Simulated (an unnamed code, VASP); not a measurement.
# One calculation of Cu, two programs

File INCAR:

```
SYSTEM = Cu
PREC = Accurate
ENCUT = 520
EDIFF = 1E-6
ISMEAR = 1
SIGMA = 0.15
LREAL = .False.
LASPH = .True.
NELM = 150
ALGO = Normal
ISIF = 2
LWAVE = .False.
LCHARG = .False.
LNONCOLLINEAR = .True.
MAGMOM = 0.6 0 0
LORBIT = 11
LMAXMIX = 4
GGA = CA
NBANDS = 22
```

KPOINTS

```
regular mesh
0
Gamma
  13 13 13
  0 0 0
```

File POSCAR:

```
Cu
1.0
   -1.4427933200      1.4427933200      1.3760814500
    1.4427933200     -1.4427933200      1.3760814500
    1.4427933200      1.4427933200     -1.3760814500
Cu
1
Direct
    0.0000000000      0.0000000000      0.0000000000
```

input.yaml

```yaml
crystal:
  lattice:
    - [-1.44279332, 1.44279332, 1.37608145]
    - [1.44279332, -1.44279332, 1.37608145]
    - [1.44279332, 1.44279332, -1.37608145]
  atoms:
    - { symbol: Cu, position: [0.0, 0.0, 0.0], spin: 0.6, spin_axis: [0.6, 0.0, 0.0] }
hamiltonian:
  xc: lda
  pseudopotentials: { kind: paw, xc_functional: lda, accuracy: standard }
magnetization:
  noncollinear: true
  spin_orbit: false
kpoints:
  mp_grid: { grid: [13, 13, 13] }
scf:
  occupations: { method: methfessel_paxton, width: 0.15 }
output:
  forces: true
  stress: true
  eigenvalues: true
```

Alike in both runs: task single point; functional LDA; k mesh 13 × 13 × 13; occupations methfessel-paxton of order 1, width 0.15 eV; non-collinear spin.

|  | VASP | unnamed code |
| --- | --- | --- |
| version | VASP 6.6.1 | unnamed code |
| potentials or method | VASP PAW LDA potentials, release 64 (Cu) | JTH PAW LDA |
| plane-wave cutoff (eV) | 520 | 1350 |
| valence electrons in the cell | 11 | 19 |

VASP gave:

```
gap on the k mesh at the Fermi level (eV)                     : none
pressure (GPa)                                                : -6.9
traceless stress, the component that is largest in VASP (GPa) : -0.34
net moment per atom (μB)                                      : 0.00
```

Which values does the unnamed code return?

gap on the k mesh at the Fermi level (eV): none; pressure (GPa): -7.5; traceless stress, the component that is largest in VASP (GPa): -0.24; net moment per atom (μB): 0.00.

LDA's correlation is that of Perdew and Zunger in VASP and of Perdew and Wang (1992) in the unnamed code. A gap of «none» marks a metal or a gap that the smearing closes. VASP's potentials hold 11 valence electrons a cell and the unnamed code's 19, so a difference there can come from the potentials and not from the codes.

Run times:

|  | VASP | unnamed code |
| --- | --- | --- |
| wall time | not given | 75 s |
| run on | 1 core | 1 thread |
| processor | AMD EPYC 7R43 (Zen 3) | Arm Neoverse V2 |
| launch command | `mpirun -np 1 vasp_ncl > vasp.out` | `dft run input.yaml --threads 1 --pin off --max-ram 2560MiB --backend cpu --events-out ev --progress --plain --runs-dir out` |

Each run was timed once on a shared host, so it is rough. A time includes anything else that the run computed. The unnamed code was a development build.
